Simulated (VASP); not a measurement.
# Cd (P6_3/mmc) in VASP: notebook

Runs on Cd. Level: r2SCAN. Tasks: relaxation of cell and atoms, single point.

Program: VASP 6.6.1. These are calculated values, not measurements. Logs are shortened: lines on timing, memory, paths and dates and some standing lists are left out, and cuts for length are marked.

### 1 The cell of the first run

The structure is hexagonal, space group P6_3/mmc (No. 194). The conventional cell has a = 2.826 Å, b = 2.826 Å, c = 5.086 Å, α = 90.00°, β = 90.00°, γ = 120.00°. Within 3.7 Å of Cd (site symmetry -6m2) lie 12 Cd at 2.83 to 3.02 Å.

### 2 Relaxation of cell and atoms, r2SCAN, target pressure 20 GPa, at which the enthalpy is minimised

POSCAR reads:

```
Cd
1.0
    2.8256307270      0.0000000000      0.0000000000
   -1.4128153635      2.4470679913      0.0000000000
    0.0000000000      0.0000000000      5.0860698302
Cd
2
Direct
    0.3333333333      0.6666666667      0.2500000000
    0.6666666667      0.3333333333      0.7500000000
```

INCAR.step1 reads:

```
SYSTEM = Cd
PREC = Accurate
ENCUT = 600
ISMEAR = 0
SIGMA = 0.1
LREAL = .False.
LASPH = .True.
NELM = 80
GGA = PE
ALGO = Normal
EDIFF = 1E-4
LWAVE = .True.
LCHARG = .False.
```

INCAR.step2 reads:

```
SYSTEM = Cd
PREC = Accurate
ENCUT = 600
EDIFF = 1E-6
ISMEAR = 0
SIGMA = 0.1
LREAL = .False.
LASPH = .True.
NELM = 80
ALGO = Normal
ISIF = 3
LWAVE = .False.
LCHARG = .False.
METAGGA = R2SCAN
LMIXTAU = .True.
IBRION = 2
NSW = 70
EDIFFG = -0.008
PSTRESS = 200.0
ISTART = 1
```

KPOINTS reads:

```
Automatic mesh
0
Gamma
  18 18 8
  0 0 0
```

Potentials or basis: VASP PAW PBE potentials, release 64 (Cd).

Launch:

```sh
$ cat potpaw_PBE.64/Cd/POTCAR > POTCAR
$ cp INCAR.step1 INCAR
$ mpirun -np 1 vasp_std > vasp.out
$ cp INCAR.step2 INCAR
$ mpirun -np 1 vasp_std > vasp.out
```

OUTCAR:

```text
SYSTEM = Cd
   PREC = Accurate
   ENCUT = 600
   EDIFF = 1E-6
   ISMEAR = 0
   LREAL = .False.
   LASPH = .True.
   NELM = 80
   ISIF = 3
   METAGGA = R2SCAN
   IBRION = 2
   NSW = 70
   EDIFFG = -0.008
   PSTRESS = 200.0
   ISTART = 1

 ion  position               nearest neighbor table
   1  0.333  0.667  0.250-   2 3.02   2 3.02   2 3.02   2 3.02   2 3.02   2 3.02
   2  0.667  0.333  0.750-   1 3.02   1 3.02   1 3.02   1 3.02   1 3.02   1 3.02

  LATTYP: Found a hexagonal cell.
 ALAT       =     2.8256307270
 C/A-ratio  =     1.7999768270

  Lattice vectors:

 A1 = (   2.8256307270,   0.0000000000,   0.0000000000)
 A2 = (  -1.4128153635,   2.4470679913,   0.0000000000)
 A3 = (   0.0000000000,   0.0000000000,   5.0860698302)

Analysis of symmetry for initial positions (statically):
=====================================================================
 Subroutine PRICEL returns:
 Original cell was already a primitive cell.

 Routine SETGRP: Setting up the symmetry group for a
 hexagonal supercell.

 Subroutine GETGRP returns: Found 24 space group operations
 (whereof 12 operations were pure point group operations)
 out of a pool of 24 trial point group operations.

The static configuration has the point symmetry D_3d.
 The point group associated with its full space group is D_6h.

Analysis of symmetry for dynamics (positions and initial velocities):
=====================================================================
 Subroutine PRICEL returns:
 Original cell was already a primitive cell.

 Routine SETGRP: Setting up the symmetry group for a
 hexagonal supercell.

 Subroutine GETGRP returns: Found 24 space group operations
 (whereof 12 operations were pure point group operations)
 out of a pool of 24 trial point group operations.

The dynamic configuration has the point symmetry D_3d.
 The point group associated with its full space group is D_6h.

 Subroutine INISYM returns: Found 24 space group operations
 (whereof 12 operations are pure point group operations),
 and found     1 'primitive' translations

----------------------------------------------------------------------------------------

                                     Primitive cell

  volume of cell :      35.1677

  direct lattice vectors                    reciprocal lattice vectors
     2.825630727  0.000000000  0.000000000     0.353903286  0.204326158  0.000000000
    -1.412815364  2.447067991  0.000000000     0.000000000  0.408652315  0.000000000
     0.000000000  0.000000000  5.086069830     0.000000000  0.000000000  0.196615468

  length of vectors
     2.825630727  2.825630727  5.086069830     0.408652315  0.408652315  0.196615468

  position of ions in fractional coordinates (direct lattice)
     0.333333333  0.666666667  0.250000000
     0.666666667  0.333333333  0.750000000

  ion indices of the primitive-cell ions
   primitive index   ion index
                 1           1
                 2           2

----------------------------------------------------------------------------------------

 KPOINTS: Automatic mesh

Automatic generation of k-mesh.
 Grid dimensions read from file:
 generate k-points for:   18   18    8

 Generating k-lattice:

  Cartesian coordinates                     Fractional coordinates (reciprocal lattice)
     0.019661294  0.011351453  0.000000000     0.055555556  0.000000000  0.000000000
     0.000000000  0.022702906  0.000000000     0.000000000  0.055555556  0.000000000
     0.000000000  0.000000000  0.024576934     0.000000000  0.000000000  0.125000000

  Length of vectors
     0.022702906  0.022702906  0.024576934

  Shift w.r.t. Gamma in fractional coordinates (k-lattice)
     0.000000000  0.000000000  0.000000000

 Subroutine IBZKPT returns following result:
 ===========================================

 Found    185 irreducible k-points:

 Following reciprocal coordinates:
            Coordinates               Weight
  0.000000  0.000000  0.000000      1.000000
  0.055556 -0.000000  0.000000      6.000000
  0.111111 -0.000000  0.000000      6.000000
  0.166667 -0.000000  0.000000      6.000000
  0.222222  0.000000  0.000000      6.000000
  0.277778 -0.000000  0.000000      6.000000
[... 16 lines left out ...]
  0.333333  0.111111  0.000000     12.000000
  0.388889  0.111111  0.000000     12.000000
 [... further k-points ...]
   k-points           NKPTS =    185   k-points in BZ     NKDIM =    185   number of bands    NBANDS=     16
   number of dos      NEDOS =    301   number of ions     NIONS =      2
   total plane-waves  NPLWV =  24192
   dimension x,y,z NGX =    24 NGY =   24 NGZ =   42
   dimension x,y,z NGXF=    48 NGYF=   48 NGZF=   84
   ions per type =               2
   NGX,Y,Z   is equivalent  to a cutoff of  14.12, 14.12, 13.73 a.u.
   NGXF,Y,Z  is equivalent  to a cutoff of  28.24, 28.24, 27.46 a.u.
 SYSTEM =  Cd
   PREC   = accura    normal or accurate (medium, high low for compatibility)
   ISTART =      1    job   : 0-new  1-cont  2-samecut
   ICHARG =      0    charge: 1-file 2-atom 10-const
   ISPIN  =      1    spin polarized calculation?
   LNONCOLLINEAR =      F non collinear calculations
   LSORBIT =      F    spin-orbit coupling
   LASPH  =      T    aspherical Exc in radial PAW
   ENCUT  =  600.0 eV  44.10 Ry    6.64 a.u.   5.64  5.64 10.16*2*pi/ulx,y,z
   NELM   =     80;   NELMIN=  2; NELMDL=  0     # of ELM steps
   EDIFF  = 0.1E-05   stopping-criterion for ELM
   LREAL  =      F    real-space projection
   EDIFFG = -.8E-02   stopping-criterion for IOM
   NSW    =     70    number of steps for IOM
   IBRION =      2    ionic relax: 0-MD 1-quasi-New 2-CG
   NFREE  =      1    steps in history (QN), initial steepest desc. (CG)
   ISIF   =      3    stress and relaxation
   ISYM   =      2    0-nonsym 1-usesym 2-fastsym
   POTIM  = 0.5000    time-step for ionic-motion
   TEBEG  =    0.0;   TEEND  =   0.0 temperature during run
   PSTRESS=  200.0 pullay stress
   NELECT =      24.0000    total number of electrons
   NUPDOWN=      -1.0000    fix difference up-down
   EMIN   =  10.00;   EMAX   =-10.00  energy-range for DOS
   EFERMI =   0.00;   METHOD = LEGACY
   ISMEAR =     0;   SIGMA  =   0.10  broadening in eV -4-tet -1-fermi 0-gaus
   EFERMI_NEDOS =   21; number of points for ismear=-14 and -15
   IALGO  =     38    algorithm
   IMIX   =      4    mixing-type and parameters
     AMIX     =   0.40;   BMIX     =  1.00
     AMIX_MAG =   1.60;   BMIX_MAG =  1.00
  volume/ion in A,a.u.               =      17.58       118.66
  Fermi-wavevector in a.u.,A,eV,Ry     =   1.441332  2.723722 28.265254  2.077438
  Thomas-Fermi vector in A             =   2.559976
   LORBIT       =      0    0 simple, 1 ext, 2 COOP (PROOUT), +10 PAW based schemes
   METAGGA = R2SCAN    functional components
   LHFCALC =     F    Hartree Fock is set to
   AEXX    =    0.0000 exact exchange contribution
   IVDW    =     0    specifies the selected vdW correction
   LEPSILON=     F    determine dielectric tensor
   LRPA    =     F    only Hartree local field effects (RPA)
 conjugate gradient relaxation of ions
 non-spin polarized calculation
 Gauss-broadening in eV      SIGMA  =   0.10
  energy-cutoff  :      600.00
  volume of cell :       35.17
 maximum number of plane-waves:      1208
 NGX is ok and might be reduce to    24

--------------------------------------- Ionic step        1  -------------------------------------------

 number of electron      23.9999997 magnetization

 Free energy of the ion-electron system (eV)
  ---------------------------------------------------
  ext. energy  EPLUGINS =         0.00000000
  ---------------------------------------------------
  free energy    TOTEN  =       -39.74237713 eV

  energy without entropy =      -39.74044029  energy(sigma->0) =      -39.74140871

------------------------ aborting loop because EDIFF is reached ----------------------------------------

  FORCE on cell =-STRESS in cart. coord.  units (eV):
  Direction    XX          YY          ZZ          XY          YZ          ZX
  --------------------------------------------------------------------------------------
  -------------------------------------------------------------------------------------
  Total        4.9649479      4.9649479      4.3018676      0.0000000     -0.0000000      0.0000000
  in kB      226.1942287    226.1942287    195.9854640      0.0000000     -0.0000000      0.0000000
  external PRESSURE =      16.1246405 kB  Pullay stress =     200.0000000 kB
[... 97 lines left out ...]
  energy  without entropy=      -39.8031010494  energy(sigma->0) =      -39.80420708

  enthalpy is  TOTEN    =       -35.3565114181 eV   P V=        4.4488016986

[... ionic steps 4 to 10 ...]

--------------------------------------- Ionic step       11  -------------------------------------------

 number of electron      23.9999997 magnetization

------------------------ aborting loop because EDIFF is reached ----------------------------------------
[... 71 lines left out ...]
--------------------------------------- Ionic step       13  -------------------------------------------

 number of electron      23.9999999 magnetization

 Free energy of the ion-electron system (eV)
  ---------------------------------------------------
  ext. energy  EPLUGINS =         0.00000000
  ---------------------------------------------------
  free energy    TOTEN  =       -39.76175787 eV

  energy without entropy =      -39.76031004  energy(sigma->0) =      -39.76103395

 E-fermi :   4.8889     XC(G=0): -13.1395

 val. band max:        4.8855154578   @ k =   0.1111  -0.0000   0.1250
 cond. band min:       4.9071785882   @ k =   0.2778   0.0556   0.0000
 fundamental gap:      0.0216631304
 Fermi energy:         4.8888553542

 k-point     1 :       0.0000    0.0000    0.0000
  band No.  band energies     occupation
      1      -6.7034      2.00000
      2      -6.4280      2.00000
      3      -5.8341      2.00000
      4      -5.6886      2.00000
      5      -5.6886      2.00000
      6      -5.5413      2.00000
[... 433 lines left out ...]
      3      -6.2541      2.00000
      4      -5.7164      2.00000
      5      -5.4629      2.00000
      6      -5.3361      2.00000
[... 8 lines left out ...]
     15      10.7630      0.00000
     16      11.1769      0.00000

 [... further k-points ...]

------------------------ aborting loop because EDIFF is reached ----------------------------------------

  FORCE on cell =-STRESS in cart. coord.  units (eV):
  Direction    XX          YY          ZZ          XY          YZ          ZX
  --------------------------------------------------------------------------------------
  -------------------------------------------------------------------------------------
  Total        4.4032648      4.4032648      4.3907948      0.0000000     -0.0000000      0.0000000
  in kB      200.6056186    200.6056186    200.0375071      0.0000000     -0.0000000      0.0000000
  external PRESSURE =       0.4162481 kB  Pullay stress =     200.0000000 kB
[... 21 lines left out ...]
  energy  without entropy=      -39.7603100411  energy(sigma->0) =      -39.76103395

  enthalpy is  TOTEN    =       -35.3717863011 eV   P V=        4.3899715662

 reached required accuracy - stopping structural energy minimisation
```

It took 68 min on 1 thread of Intel Xeon 8259CL, shared host; peak memory 0.27 GiB.

Results:

- Free energy: -39.7618 eV
- Energy change on relaxing (the run minimises the enthalpy): -9.7 meV/atom
- Ionic steps: 13
- Pressure after relaxing: 20.0 GPa
- Band gap on the k mesh: zero (bands 12 and 13 overlap by 2.73 eV)

The path:
```csv
step,energy change (eV),largest force (eV/Å),pressure (GPa),volume (Å³)
1,0.0000,0.0000,21.61,35.17
2,-0.1140,0.0000,17.32,36.07
3,-0.0629,0.0000,19.31,35.64
4,-0.0462,0.0000,19.72,35.48
5,0.0067,0.0000,21.18,34.98
6,0.0355,0.0000,22.02,34.75
7,0.0213,0.0000,21.61,34.86
8,0.0148,0.0000,21.32,34.90
9,0.0030,0.0000,20.78,34.99
10,0.0040,0.0000,20.82,34.98
11,-0.0049,0.0000,20.52,35.05
12,-0.0186,0.0000,20.06,35.16
13,-0.0194,0.0000,20.04,35.17
```

Final structure:
```
Cd
1.0
     2.89724    0.00000    0.00000
    -1.44862    2.50909    0.00000
     0.00000    0.00000    4.83773
Cd
2
Direct
  0.33333 0.66667 0.25000
  0.66667 0.33333 0.75000
```

Caveat: the cell is relaxed towards a set pressure, so the run minimises the enthalpy, not the energy; the PAW data sets were made with another functional, which shifts forces and pressure a little.

### 3 Single point, r2SCAN (biaxial strain in the a-b plane: -6.0 %, then relaxed in part)

POSCAR reads:

```
Cd
1.0
    2.7840769727      0.0000000000      0.0000000000
   -1.3920384863      2.4110813844      0.0000000000
    0.0000000000      0.0000000000      6.2920462581
Cd
2
Direct
    0.3333333333      0.6666666667      0.2500000000
    0.6666666667      0.3333333333      0.7500000000
```

INCAR.step1 reads:

```
SYSTEM = Cd
PREC     = Accurate       ! precision mode
ENCUT    = 520            ! plane-wave cutoff, eV
ISMEAR   = 0              ! smearing method
SIGMA    = 0.1            ! smearing width, eV
LREAL    = .False.        ! projectors in reciprocal space
LASPH    = .True.         ! aspherical terms in the spheres
NELM     = 100            ! most SCF steps
NBANDS   = 19             ! bands
GGA      = PE             ! functional
ALGO     = Normal         ! electronic algorithm
EDIFF    = 1E-4           ! SCF threshold, eV
LWAVE    = .True.         ! write WAVECAR
LCHARG   = .False.        ! write CHGCAR
```

INCAR.step2 reads:

```
SYSTEM = Cd
PREC     = Accurate       ! precision mode
ENCUT    = 520            ! plane-wave cutoff, eV
EDIFF    = 1E-6           ! SCF threshold, eV
ISMEAR   = 0              ! smearing method
SIGMA    = 0.1            ! smearing width, eV
LREAL    = .False.        ! projectors in reciprocal space
LASPH    = .True.         ! aspherical terms in the spheres
NELM     = 100            ! most SCF steps
ALGO     = Normal         ! electronic algorithm
ISIF     = 2              ! what is computed and relaxed
LWAVE    = .False.        ! write WAVECAR
LCHARG   = .False.        ! write CHGCAR
METAGGA  = R2SCAN         ! meta-GGA
LMIXTAU  = .True.       
NBANDS   = 19             ! bands
ISTART   = 1
```

KPOINTS reads:

```
regular mesh
0
Gamma
  24 24 10
  0 0 0
```

Potentials or basis: VASP PAW PBE potentials, release 64 (Cd).

Launch:

```sh
$ cat potpaw_PBE.64/Cd/POTCAR > POTCAR
$ cp INCAR.step1 INCAR
$ mpirun -np 1 vasp_std > vasp.out
$ cp INCAR.step2 INCAR
$ mpirun -np 1 vasp_std > vasp.out
```

It took 7.4 min on 1 thread of Intel Xeon 6975P-C (Granite Rapids), shared host; peak memory 0.35 GiB.

The run converged. Its results:

* Free energy: -40.0022 eV
* Pressure: 9.3 GPa
* Band gap on the k mesh: zero (bands 12 and 13 overlap by 5.67 eV)

Stress tensor (GPa, compression positive):
```
13.92  0.00  0.00
 0.00 13.92  0.00
 0.00  0.00  0.15
```

Levels at points of the mesh, in eV from the Fermi level:
| k point | band 10 | band 11 | band 12 | band 13 | band 14 | band 15 |
| --- | --- | --- | --- | --- | --- | --- |
| (0.00, 0.00, 0.00) | -8.88 | -8.88 | -4.96 | -3.56 | 6.68 | 11.67 |
| (0.50, 0.00, 0.00) | -8.33 | -1.93 | -1.10 | 1.74 | 3.26 | 3.60 |
| (0.00, 0.00, 0.50) | -8.92 | -7.89 | -7.89 | 1.36 | 1.36 | 17.20 |
| (0.50, 0.00, 0.50) | -8.33 | -1.39 | -1.39 | 1.19 | 1.19 | 7.19 |

Caveat: the cell differs from its parent crystal (biaxial strain in the a-b plane: -6.0 %, then relaxed in part); the stress differs along the axes, from 0 to 14 GPa; the PAW data sets were made with another functional, which shifts forces and pressure a little.

### 4 Single point, r2SCAN (biaxial strain in the a-b plane: -2.0 %)

POSCAR reads:

```
Cd
1.0
    2.9025483332      0.0000000000      0.0000000000
   -1.4512741666      2.5136805923      0.0000000000
    0.0000000000      0.0000000000      5.8665895216
Cd
2
Direct
    0.3333333333      0.6666666667      0.2500000000
    0.6666666667      0.3333333333      0.7500000000
```

INCAR.step1 reads:

```
SYSTEM = Cd
ALGO = Normal
EDIFF = 1E-4
ENCUT = 520
GGA = PE
ISMEAR = 0
LASPH = .True.
LCHARG = .False.
LREAL = .False.
LWAVE = .True.
NBANDS = 19
NELM = 100
PREC = Accurate
SIGMA = 0.1
```

INCAR.step2 reads:

```
SYSTEM = Cd
ALGO = Normal
EDIFF = 1E-7
ENCUT = 520
ISIF = 2
ISMEAR = 0
ISTART = 1
LASPH = .True.
LCHARG = .True.
LELF = .True.
LMIXTAU = .True.
LREAL = .False.
LVHAR = .True.
LWAVE = .False.
METAGGA = R2SCAN
NBANDS = 19
NELM = 100
PREC = Accurate
SIGMA = 0.1
```

KPOINTS reads:

```
k-points
0
Gamma
  24 24 10
  0 0 0
```

Launch:

```sh
$ cat potpaw_PBE.64/Cd/POTCAR > POTCAR
$ cp INCAR.step1 INCAR
$ mpirun -np 1 vasp_std > vasp.out
$ cp INCAR.step2 INCAR
$ mpirun -np 1 vasp_std > vasp.out
```

Wall time 6.9 min (1 thread of Intel Xeon 6975P-C (Granite Rapids), shared host); peak memory 0.36 GiB.

The run converged. Its results:

- Free energy: -40.1755 eV
- Pressure: 3.2 GPa
- Band gap on the k mesh: zero (bands 12 and 13 overlap by 5.03 eV)

Stress tensor (GPa, compression positive):
```
4.45 0.00 0.00
0.00 4.45 0.00
0.00 0.00 0.65
```

Levels at points of the mesh, in eV from the Fermi level:
```tsv
k point	band 9	band 10	band 11	band 12	band 13	band 14	band 15	band 16
(0.00, 0.00, 0.00)	-9.08	-8.90	-8.90	-3.91	-3.30	9.25	13.97	15.83
(0.50, 0.00, 0.00)	-8.51	-8.50	-2.23	-1.54	1.84	3.26	3.33	5.51
(0.00, 0.00, 0.50)	-8.99	-8.99	-7.75	-7.75	2.85	2.85	16.13	16.13
(0.50, 0.00, 0.50)	-8.50	-8.50	-1.54	-1.54	0.53	0.53	7.93	7.93
```

Caveat: the cell differs from its parent crystal (biaxial strain in the a-b plane: -2.0 %); the cell stands under pressure; the PAW data sets were made with another functional, which shifts forces and pressure a little.

### 5 Summary

```tsv
task	cell	k mesh	cutoff (eV)	gap on the mesh (eV)	pressure (GPa)
relaxation of cell and atoms	relaxed to 20 GPa from a = 2.826, b = 2.826, c = 5.086 Å, angles 90.0, 90.0, 120.0°, 2 atoms	18 × 18 × 8	600	none	20.0
single point	a = 2.784, b = 2.784, c = 6.292 Å, angles 90.0, 90.0, 120.0°, 2 atoms	24 × 24 × 10	520	none	9.3
single point	a = 2.903, b = 2.903, c = 5.867 Å, angles 90.0, 90.0, 120.0°, 2 atoms	24 × 24 × 10	520	none	3.2
```

Alike in all rows: level r2SCAN; potentials or basis VASP PAW PBE potentials, release 64 (Cd); no spin polarisation; smearing gaussian 0.1 eV.

Caveats: the PAW data sets were made with another functional, which shifts forces and pressure a little; the cell is relaxed towards a set pressure, so the run minimises the enthalpy, not the energy (at least some runs); the stress differs along the axes, from 0 to 14 GPa (at least some runs); the cell stands under pressure (at least some runs).

Absolute energies hang on the potentials; compare differences alone.

The gap in the log of VASP goes by the Fermi energy; the results here count the filled bands.